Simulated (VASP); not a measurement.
# FeW3Se8 (P1) in VASP: notebook

The runs below take FeW3Se8 through single point, with PBEsol.

Everything below comes from runs of VASP 6.6.1. Logs are shortened: lines on timing, memory, paths and dates and some standing lists are left out, and cuts for length are marked.

## (1) The cell of the first run

The typed cell holds 24 atoms: a = 6.580 Å, b = 6.580 Å, c = 12.970 Å, α = 90.00°, β = 90.00°, γ = 120.00°.

## (2) Single point, PBEsol, collinear spin, ferromagnetic start

File INCAR:

```
SYSTEM = FeW3Se8
  ALGO = Normal
  EDIFF = 1E-6
  ENCUT = 520
  GGA = PS
  ISIF = 2
  ISMEAR = 0
  ISPIN = 2
  LASPH = .TRUE.
  LCHARG = .TRUE.
  LELF = .TRUE.
  LMAXMIX = 4
  LORBIT = 11
  LREAL = Auto
  LUSENCCL = .FALSE.
  LVHAR = .TRUE.
  LWAVE = .FALSE.
  MAGMOM = 4 4 0 0 0 0 0 0 0 0 0 0 0 0 0 0 0 0 0 0 0 0 0 0
  NBANDS = 120
  NELM = 150
  PREC = Accurate
  SIGMA = 0.05
```

File KPOINTS:

```
k-points
0
G
  3 3 2
  0 0 0
```

File POSCAR:

```
FeW3Se8
1.0
    6.5799969000      0.0000000000      0.0000000000
   -3.2899985000      5.6984445000      0.0000000000
    0.0000000000      0.0000000000     12.9700000000
Fe W Se
2 6 16
Direct
    0.1692372192      0.3421101422      0.2497286309
    0.3350807218      0.1648384281      0.7496313223
    0.1659761925      0.8326171651      0.2497396291
    0.6646567471      0.3305759986      0.2497550485
    0.6652153227      0.8325629812      0.2497642327
    0.3329529094      0.6654213286      0.7496579791
    0.8339971795      0.1664718283      0.7496903644
    0.8340717168      0.6651235551      0.7496419673
    0.1684530634      0.3310372453      0.6229887147
    0.1673988872      0.8326193768      0.6223404954
    0.6666810468      0.3317610711      0.6223619150
    0.6671186974      0.8324331285      0.6215460384
    0.3301870967      0.1686105457      0.1233922688
    0.3344510351      0.6707143026      0.1215747954
    0.8352677514      0.1677255171      0.1229481443
    0.8317481591      0.6648446680      0.1216485608
    0.1683463486      0.3312803602      0.8764307298
    0.1673303351      0.8326187156      0.8769335440
    0.6665791997      0.3318532286      0.8769442831
    0.6670217941      0.8322601501      0.8777853668
    0.3299647560      0.1688404881      0.3760438635
    0.3344410268      0.6708420838      0.3779314257
    0.8353903413      0.1679210890      0.3765569990
    0.8318705069      0.6649110040      0.3778534753
```

Potentials or basis: VASP PAW PBE potentials, release 64 (Fe, W_sv, Se).

Run with:

```bash
$ cat potpaw_PBE.64/Fe/POTCAR potpaw_PBE.64/W_sv/POTCAR potpaw_PBE.64/Se/POTCAR > POTCAR
$ mpirun -np 1 vasp_std > vasp.out
```

OUTCAR:

```text
SYSTEM = FeW3Se8
   EDIFF = 1E-6
   ENCUT = 520
   GGA = PS
   ISIF = 2
   ISMEAR = 0
   ISPIN = 2
   LASPH = .TRUE.
   LORBIT = 11
   LREAL = Auto
   NELM = 150
   PREC = Accurate

 ion  position               nearest neighbor table
   1  0.169  0.342  0.250-  14 2.50  22 2.50  21 2.51  13 2.51  23 2.52  15 2.52   3 3.24   5 3.25
                             4 3.28   4 3.30
   2  0.335  0.165  0.750-   9 2.51  19 2.51  11 2.51  17 2.51  10 2.51  18 2.51   7 3.28   6 3.28
                             8 3.29   8 3.29   6 3.30   7 3.30
   3  0.166  0.833  0.250-  22 2.51  14 2.51  13 2.52  21 2.52  24 2.53  16 2.53   1 3.24   4 3.28
                             5 3.29   5 3.29   4 3.30
   4  0.665  0.331  0.250-  23 2.51  15 2.51  13 2.51  21 2.51  16 2.53  24 2.53   5 3.28   3 3.28
                             1 3.28   1 3.30   3 3.30   5 3.30
   5  0.665  0.833  0.250-  22 2.51  14 2.51  15 2.52  23 2.52  16 2.53  24 2.53   1 3.25   4 3.28
                             3 3.29   3 3.29   4 3.30
   6  0.333  0.665  0.750-  18 2.51  10 2.51  17 2.52   9 2.52  20 2.53  12 2.53   2 3.28   8 3.28
                             7 3.28   7 3.30   8 3.30   2 3.30
   7  0.834  0.166  0.750-  11 2.51  19 2.51  17 2.52   9 2.52  12 2.53  20 2.53   2 3.28   8 3.28
                             6 3.28   6 3.30   8 3.30   2 3.30
   8  0.834  0.665  0.750-  18 2.52  19 2.52  11 2.52  10 2.52  12 2.53  20 2.53   7 3.28   6 3.28
                             2 3.29   2 3.29   6 3.30   7 3.30
   9  0.168  0.331  0.623-   2 2.51   6 2.52   7 2.52
  10  0.167  0.833  0.622-   2 2.51   6 2.51   8 2.52
  11  0.667  0.332  0.622-   2 2.51   7 2.51   8 2.52
  12  0.667  0.832  0.622-   7 2.53   6 2.53   8 2.53
  13  0.330  0.169  0.123-   1 2.51   4 2.51   3 2.52
  14  0.334  0.671  0.122-   1 2.50   3 2.51   5 2.51
[... 8 lines left out ...]
  23  0.835  0.168  0.377-   4 2.51   1 2.52   5 2.52
  24  0.832  0.665  0.378-   3 2.53   5 2.53   4 2.53

  LATTYP: Found a hexagonal cell.
 ALAT       =     6.5799969000
 C/A-ratio  =     1.9711255487

  Lattice vectors:

 A1 = (   6.5799969000,   0.0000000000,   0.0000000000)
 A2 = (  -3.2899985000,   5.6984445000,   0.0000000000)
 A3 = (   0.0000000000,   0.0000000000,  12.9700000000)

Analysis of symmetry for initial positions (statically):
=====================================================================
 Subroutine PRICEL returns:
 Original cell was already a primitive cell.

 Routine SETGRP: Setting up the symmetry group for a
 hexagonal supercell.

 Subroutine GETGRP returns: Found  1 space group operations
 (whereof  1 operations were pure point group operations)
 out of a pool of 24 trial point group operations.

The static configuration has the point symmetry C_1 .

Analysis of symmetry for dynamics (positions and initial velocities):
=====================================================================
 Subroutine PRICEL returns:
 Original cell was already a primitive cell.

 Routine SETGRP: Setting up the symmetry group for a
 hexagonal supercell.

 Subroutine GETGRP returns: Found  1 space group operations
 (whereof  1 operations were pure point group operations)
 out of a pool of 24 trial point group operations.

The dynamic configuration has the point symmetry C_1 .

Analysis of structural, dynamic, and magnetic symmetry:
=====================================================================
 Subroutine PRICEL returns:
 Original cell was already a primitive cell.

 Routine SETGRP: Setting up the symmetry group for a
 hexagonal supercell.

 Subroutine GETGRP returns: Found  1 space group operations
 (whereof  1 operations were pure point group operations)
 out of a pool of 24 trial point group operations.

The overall configuration has the point symmetry C_1 .

 Subroutine INISYM returns: Found  1 space group operations
 (whereof  1 operations are pure point group operations),
 and found     1 'primitive' translations

----------------------------------------------------------------------------------------

                                     Primitive cell

  volume of cell :     486.3198

  direct lattice vectors                    reciprocal lattice vectors
     6.579996900  0.000000000  0.000000000     0.151975755  0.087743244 -0.000000000
    -3.289998500  5.698444500  0.000000000     0.000000000  0.175486486  0.000000000
     0.000000000  0.000000000 12.970000000     0.000000000 -0.000000000  0.077101002

  length of vectors
     6.579996900  6.579996949 12.970000000     0.175486487  0.175486486  0.077101002

  position of ions in fractional coordinates (direct lattice)
     0.169237219  0.342110142  0.249728631
     0.335080722  0.164838428  0.749631322
     0.165976192  0.832617165  0.249739629
     0.664656747  0.330575999  0.249755048
     0.665215323  0.832562981  0.249764233
[... 78 lines left out ...]
 -0.333333  0.333333  0.000000      2.000000
  0.333333  0.333333  0.000000      2.000000
[... 45 lines left out ...]
  Fermi-wavevector in a.u.,A,eV,Ry     =   1.209260  2.285169 19.895917  1.462309
  Thomas-Fermi vector in A             =   2.344842
   LORBIT       =     11    0 simple, 1 ext, 2 COOP (PROOUT), +10 PAW based schemes
   GGA     = PS    functional components
   LHFCALC =     F    Hartree Fock is set to
   AEXX    =    0.0000 exact exchange contribution
   IVDW    =     0    specifies the selected vdW correction
   LEPSILON=     F    determine dielectric tensor
   LRPA    =     F    only Hartree local field effects (RPA)
 spin polarized calculation
 Gauss-broadening in eV      SIGMA  =   0.05
  energy-cutoff  :      520.00
  volume of cell :      486.32
 maximum number of plane-waves:     13116
 NGX is ok and might be reduce to    50

 number of electron     196.0000003 magnetization       0.0722529

 number of electron     196.0000003 magnetization      -0.0111381

 Free energy of the ion-electron system (eV)
  ---------------------------------------------------
  ext. energy  EPLUGINS =         0.00000000
  ---------------------------------------------------
  free energy    TOTEN  =      -171.53281439 eV

  energy without entropy =     -171.49187055  energy(sigma->0) =     -171.51234247

 E-fermi :   6.1336     XC(G=0): -10.7555

 val. band max:        6.1332894012   @ k =   0.3333   0.0000   0.5000
 cond. band min:       6.1359739513   @ k =   0.0000   0.0000   0.5000
 fundamental gap:      0.0026845501
 Fermi energy:         6.1335517749

 spin component 1

 k-point     1 :       0.0000    0.0000    0.0000
  band No.  band energies     occupation
      1     -68.7488      1.00000
      2     -68.7475      1.00000
      3     -68.7313      1.00000
      4     -68.7298      1.00000
      5     -68.7256      1.00000
      6     -68.7183      1.00000
[... 1119 lines left out ...]
    109       7.2086      0.00000
    110       7.2091      0.00000
 Fermi energy:         6.1335517749

 spin component 2

 k-point     1 :       0.0000    0.0000    0.0000
  band No.  band energies     occupation
      1     -68.7473      1.00000
      2     -68.7461      1.00000
      3     -68.7310      1.00000
      4     -68.7283      1.00000
      5     -68.7265      1.00000
      6     -68.7222      1.00000
[... 1119 lines left out ...]
    109       7.2084      0.00000
    110       7.2094      0.00000
 [bands above 110 left out]

------------------------ aborting loop because EDIFF is reached ----------------------------------------

  FORCE on cell =-STRESS in cart. coord.  units (eV):
  Direction    XX          YY          ZZ          XY          YZ          ZX
  --------------------------------------------------------------------------------------
  -------------------------------------------------------------------------------------
  Total       -6.3314733     -6.1711414     -6.5781626     -0.1537784     -0.0320168      0.0349161
  in kB      -20.8589946    -20.3307825    -21.6717108     -0.5066218     -0.1054791      0.1150309
  external PRESSURE =     -20.9538293 kB  Pullay stress =       0.0000000 kB

 VOLUME and BASIS-vectors are now :
 -----------------------------------------------------------------------------
  energy-cutoff  :      520.00
  volume of cell :      486.32
      direct lattice vectors                 reciprocal lattice vectors
     6.579996900  0.000000000  0.000000000     0.151975755  0.087743244 -0.000000000
    -3.289998500  5.698444500  0.000000000     0.000000000  0.175486486  0.000000000
     0.000000000  0.000000000 12.970000000     0.000000000 -0.000000000  0.077101002

 POSITION                                       TOTAL-FORCE (eV/Angst)
 -----------------------------------------------------------------------------------
     -0.01196      1.94950      3.23898        -0.030627      0.095375      0.001567
      1.66251      0.93932      9.72272         0.041327     -0.013581     -0.001173
     -1.64719      4.74462      3.23912        -0.004914     -0.098886      0.001092
      3.28584      1.88377      3.23932         0.027791      0.207728      0.002008
      1.63798      4.74431      3.23944         0.017025     -0.069809      0.000725
      0.00159      3.79187      9.72306         0.082043      0.082392     -0.002971
[... 16 lines left out ...]
      4.94441      0.95689      4.88394         0.462955      0.283650     -0.328917
      3.28615      3.78896      4.90076         0.006665     -0.016194      0.022756
 -----------------------------------------------------------------------------------
    total drift:                               -0.001723      0.004816      0.008109

  FREE ENERGIE OF THE ION-ELECTRON SYSTEM (eV)
  ---------------------------------------------------
  free  energy   TOTEN  =      -171.5328143863 eV

  energy  without entropy=     -171.4918705473  energy(sigma->0) =     -171.51234247

 total charge

# of ion       s       p       d       tot
------------------------------------------
    1        0.329   0.416   6.348   7.093
    2        0.329   0.416   6.349   7.094
    3        2.323   6.283   3.390  11.996
    4        2.323   6.283   3.394  12.000
    5        2.323   6.282   3.388  11.993
    6        2.323   6.283   3.392  11.998
[... 16 lines left out ...]
   23        1.483   2.296   0.065   3.843
   24        1.478   2.334   0.074   3.886
--------------------------------------------------
tot         38.307  75.421  34.119 147.847

 magnetization (x)

# of ion       s       p       d       tot
------------------------------------------
    1       -0.000  -0.000  -0.005  -0.006
    2        0.000   0.000   0.002   0.002
    3        0.000  -0.000   0.004   0.004
    4       -0.000  -0.000  -0.009  -0.010
    5        0.000  -0.000   0.006   0.006
    6       -0.000  -0.000  -0.003  -0.003
[... 16 lines left out ...]
   23       -0.000  -0.000  -0.000  -0.000
   24       -0.000  -0.000  -0.000  -0.000
--------------------------------------------------
tot         -0.001  -0.002  -0.003  -0.006
```

It took 15 min on 1 × NVIDIA H100 80GB with 1 thread of AMD EPYC 7R13 (Zen 3), shared host; peak memory 2 GiB.

What came out:

```yaml
Free_energy: -171.5328 eV
Pressure: -2.1 GPa
Largest_force: 0.710 eV/Å
Band_gap_on_the_k_mesh: zero (filled and empty bands overlap)
Net_moment: -0.01 μB per cell
Valence_electrons_inside_the_program's_atomic_spheres: Fe 7.09; W 12.00, 11.99 (each value once); Se 3.85, 3.84, 3.89 (each value once)
```

Forces on the atoms (eV/Å):
```
Fe  -0.031  0.095  0.002
Fe   0.041 -0.014 -0.001
W   -0.005 -0.099  0.001
W    0.028  0.208  0.002
W    0.017 -0.070  0.001
W    0.082  0.082 -0.003
W   -0.032 -0.103  0.000
W   -0.079  0.031 -0.001
Se   0.487 -0.280  0.342
Se   0.017  0.568  0.355
Se  -0.487 -0.294  0.357
Se  -0.008  0.000 -0.028
Se  -0.478  0.274  0.321
Se  -0.019 -0.603  0.361
Se   0.462  0.290  0.329
Se   0.009 -0.013 -0.021
Se   0.485 -0.285 -0.345
Se   0.015  0.571 -0.349
Se  -0.485 -0.294 -0.356
Se  -0.008  0.009  0.027
Se  -0.468  0.268 -0.327
Se  -0.015 -0.611 -0.361
Se   0.463  0.284 -0.329
Se   0.007 -0.016  0.023
```

Stress tensor (GPa, compression positive):
```
-2.09 -0.05  0.01
-0.05 -2.03 -0.01
 0.01 -0.01 -2.17
```

Caveat: the k points lie up to 0.37 Å⁻¹ apart; the moments typed at the start vanished in this run; the PAW data sets were made with another functional, which shifts forces and pressure a little; spin-orbit coupling is left out, which moves the levels of the heavy elements.

## (3) Single point, PBEsol, collinear spin, antiferromagnetic start

File INCAR:

```
ALGO = Normal
EDIFF = 1E-6
ENCUT = 520
GGA = PS
ISIF = 2
ISMEAR = 0
ISPIN = 2
LASPH = True
LCHARG = True
LELF = True
LMAXMIX = 4
LORBIT = 11
LREAL = Auto
LUSENCCL = False
LVHAR = True
LWAVE = False
MAGMOM = 4 -4 0 0 0 0 0 0 0 0 0 0 0 0 0 0 0 0 0 0 0 0 0 0
NBANDS = 120
NELM = 150
PREC = Accurate
SIGMA = 0.05
```

File KPOINTS:

```
k-points
0
Gamma
  3 3 2
```

POSCAR is that of step 2.

Potentials or basis: VASP PAW PBE potentials, release 64 (Fe, W_sv, Se).

Run with:

```bash
$ cat potpaw_PBE.64/Fe/POTCAR potpaw_PBE.64/W_sv/POTCAR potpaw_PBE.64/Se/POTCAR > POTCAR
$ mpirun -np 1 vasp_std > vasp.out
```

Run time: 11 min. Hardware: 1 × NVIDIA H100 80GB with 1 thread of AMD EPYC 7R13 (Zen 3), shared host; peak memory 2 GiB.

The run converged. Its results:

| Quantity | Value |
| --- | --- |
| Free energy | -171.5328 eV |
| Pressure | -2.1 GPa |
| Largest force | 0.709 eV/Å |
| Band gap on the k mesh | zero (filled and empty bands overlap) |
| Net moment | -0.02 μB per cell |
| Valence electrons inside the program's atomic spheres | Fe 7.09; W 12.00, 11.99 (each value once); Se 3.85, 3.84, 3.89 (each value once) |

Forces on the atoms (eV/Å):
```
Fe  -0.031  0.095  0.002
Fe   0.041 -0.014 -0.001
W   -0.006 -0.099  0.001
W    0.028  0.208  0.002
W    0.018 -0.070  0.001
W    0.082  0.083 -0.003
W   -0.032 -0.103  0.000
W   -0.079  0.032 -0.001
Se   0.487 -0.279  0.341
Se   0.017  0.568  0.354
Se  -0.486 -0.293  0.356
Se  -0.008  0.000 -0.028
Se  -0.478  0.274  0.321
Se  -0.019 -0.602  0.360
Se   0.462  0.290  0.329
Se   0.009 -0.013 -0.020
Se   0.485 -0.285 -0.344
Se   0.015  0.570 -0.349
Se  -0.484 -0.294 -0.355
Se  -0.008  0.009  0.027
Se  -0.468  0.268 -0.327
Se  -0.015 -0.610 -0.360
Se   0.463  0.283 -0.329
Se   0.007 -0.016  0.022
```

Stress tensor (GPa, compression positive):
```
-2.11 -0.05  0.01
-0.05 -2.06 -0.01
 0.01 -0.01 -2.20
```

Levels at points of the mesh, in eV from the Fermi level:
Spin up:
| k point | band 93 | band 94 | band 95 | band 96 | band 97 | band 98 | band 99 | band 100 | band 101 | band 102 |
| --- | --- | --- | --- | --- | --- | --- | --- | --- | --- | --- |
| (0.00, 0.00, 0.00) | -1.64 | -1.60 | -1.54 | -0.89 | -0.06 | -0.05 | -0.04 | -0.01 | 0.56 | 0.63 |
| (0.00, 0.00, 0.50) | -1.70 | -1.69 | -0.99 | -0.99 | -0.05 | -0.05 | -0.04 | -0.03 | 0.63 | 0.63 |
Spin down:
```tsv
k point	band 94	band 95	band 96	band 97	band 98	band 99	band 100	band 101
(0.00, 0.00, 0.00)	-1.60	-1.54	-0.90	-0.09	-0.05	-0.04	0.02	0.56
(0.00, 0.00, 0.50)	-1.69	-0.99	-0.99	-0.09	-0.05	-0.03	0.01	0.63
```

Caveat: the k points lie up to 0.37 Å⁻¹ apart; the moments typed at the start vanished in this run; the PAW data sets were made with another functional, which shifts forces and pressure a little; spin-orbit coupling is left out, which moves the levels of the heavy elements. With open d or f shells a metallic result of PBEsol can be an artefact of self-interaction; +U or a hybrid may open a gap.

## (4) Single point, PBEsol, collinear spin, antiferromagnetic start

File INCAR:

```
SYSTEM = FeW3Se8
PREC     = Accurate       ! precision mode
ENCUT    = 520            ! plane-wave cutoff, eV
EDIFF    = 1E-7           ! SCF threshold, eV
ISMEAR   = 0              ! smearing method
SIGMA    = 0.05           ! smearing width, eV
LREAL    = Auto         
LASPH    = .TRUE.         ! aspherical terms in the spheres
NELM     = 150            ! most SCF steps
ALGO     = Normal         ! electronic algorithm
ISIF     = 2              ! what is computed and relaxed
LWAVE    = .FALSE.        ! write WAVECAR
LCHARG   = .TRUE.         ! write CHGCAR
ISPIN    = 2              ! spin polarisation
MAGMOM   = 2.17 -2.17 -0.02 -0.03 -0.02 0.02 0.02 0.03 0.01 0.01 0.01 0.01 -0.01 -0.01 -0.01 -0.01 0.01 0.01 0.01 0.01 -0.01 -0.01 -0.01 -0.01 ! initial moments
LORBIT   = 11             ! projections on sites
LMAXMIX  = 4              ! l up to which the mixer works
GGA      = PS             ! functional
LELF     = .TRUE.         ! ELF
LVHAR    = .TRUE.       
NBANDS   = 120            ! bands
LUSENCCL = .FALSE.
```

File KPOINTS:

```
regular mesh
0
G
  3 3 2
  0 0 0
```

POSCAR is that of step 3.

Run with:

```bash
$ cat potpaw_PBE.64/Fe/POTCAR potpaw_PBE.64/W_sv/POTCAR potpaw_PBE.64/Se/POTCAR > POTCAR
$ mpirun -np 1 vasp_std > vasp.out
```

Wall time 13 min (1 × NVIDIA H100 80GB with 1 thread of AMD EPYC 7R13 (Zen 3), shared host); peak memory 2 GiB.

It converged, with:

```yaml
Free_energy: -172.2530 eV
Pressure: -1.2 GPa
Largest_force: 0.430 eV/Å
Band_gap_on_the_k_mesh: 0.22 eV (least direct gap 0.23 eV)
Net_moment: 0.00 μB per cell
Site_moments: Fe -2.15, +2.16; W +0.02, +0.04, +0.03, -0.03 (each value once); Se -0.01, +0.01 (each value once) μB
Valence_electrons_inside_the_program's_atomic_spheres: Fe 7.04; W 12.00, 11.99 (each value once); Se 3.85, 3.89 (each value once)
```

Forces on the atoms (eV/Å):
```
Fe   0.012 -0.069  0.000
Fe  -0.020  0.001  0.004
W   -0.032  0.016  0.000
W   -0.011  0.101  0.002
W    0.015  0.007  0.000
W    0.036  0.008 -0.003
W    0.016 -0.036  0.000
W   -0.025  0.010  0.000
Se   0.294 -0.170  0.188
Se   0.002  0.355  0.209
Se  -0.303 -0.172  0.198
Se   0.004 -0.003 -0.052
Se  -0.291  0.165  0.180
Se  -0.001 -0.365  0.218
Se   0.295  0.176  0.193
Se   0.000  0.002 -0.047
Se   0.293 -0.177 -0.193
Se   0.000  0.360 -0.205
Se  -0.304 -0.174 -0.199
Se   0.004  0.005  0.051
Se  -0.281  0.159 -0.185
Se   0.003 -0.371 -0.217
Se   0.295  0.170 -0.192
Se  -0.002 -0.001  0.049
```

Stress tensor (GPa, compression positive):
```
-1.46  0.01  0.01
 0.01 -1.21 -0.01
 0.01 -0.01 -0.84
```

Levels at points of the mesh, in eV from the valence-band top:
Spin up:
| k point | band 94 | band 95 | band 96 | band 97 | band 98 | band 99 | band 100 | band 101 | band 102 | band 103 |
| --- | --- | --- | --- | --- | --- | --- | --- | --- | --- | --- |
| (0.00, 0.00, 0.00) | -1.22 | -1.18 | -0.50 | -0.25 | -0.22 | 0.73 | 0.77 | 0.79 | 0.92 | 0.93 |
| (0.00, 0.00, 0.50) | -1.27 | -0.87 | -0.41 | -0.26 | -0.23 | 0.76 | 0.78 | 0.78 | 0.94 | 0.95 |
Spin down:
```
           k point  band 94  band 95  band 96  band 97  band 98  band 99  band 100  band 101  band 102  band 103
(0.00, 0.00, 0.00)    -1.22    -1.18    -0.50    -0.29    -0.18     0.73      0.77      0.78      0.89      0.96
(0.00, 0.00, 0.50)    -1.29    -0.87    -0.41    -0.29    -0.19     0.77      0.77      0.78      0.91      0.98
```

Caveat: the antiferromagnetic order is the one typed at the start, and another may lie lower; the PAW data sets were made with another functional, which shifts forces and pressure a little; spin-orbit coupling is left out, which moves the levels of the heavy elements.
